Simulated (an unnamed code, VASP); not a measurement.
**B2SbAs: VASP beside the unnamed code**

```
CELL_PARAMETERS angstrom
3.59929 0.00000 0.00000
0.00000 3.59929 0.00000
0.00000 0.00000 5.10679
ATOMIC_POSITIONS crystal
As 0.00000 0.00000 0.00000
B 0.00000 0.50000 0.76996
B 0.50000 0.00000 0.23004
Sb 0.50000 0.50000 0.50000
```

Alike in both runs: task single point; functional PBE; k mesh 6 × 6 × 4; no spin polarisation.

```csv
,VASP,unnamed code
version,VASP 6.6.1,unnamed code
potentials or method,"VASP PAW PBE potentials, release 64 (As_d, B, Sb_d_GW)","plane waves, PAW"
plane-wave cutoff (eV),560,420
occupations,"gaussian, width 0.01 eV",fixed
valence electrons in the cell,36,36
```

```tsv
	VASP	unnamed code	unnamed code less VASP
gap on the k mesh at the Fermi level (eV)	0.87	0.87	-0.002
pressure (GPa)	-3.2	-3.1	+0.11
rms of the force components (eV/Å)	0.016	0.020	+0.0041
```

Spin-orbit coupling is off throughout.

Run times:

|  | VASP | unnamed code |
| --- | --- | --- |
| wall time | not given | 3.2 s |
| run on | 1 core | 2 threads |
| processor | AMD EPYC 9R45 (Zen 5) | Arm Neoverse V1 |
| launch command | `mpirun -np 1 vasp_std > vasp.out` | `dft run input.yaml --threads 2 --pin off --max-ram 2764MiB --backend cpu --events-out ev --progress --plain --runs-dir out` |

Each time is that of a single run on a shared host, so it is rough. A run may also have computed things that aren't shown. The unnamed code was a development build.
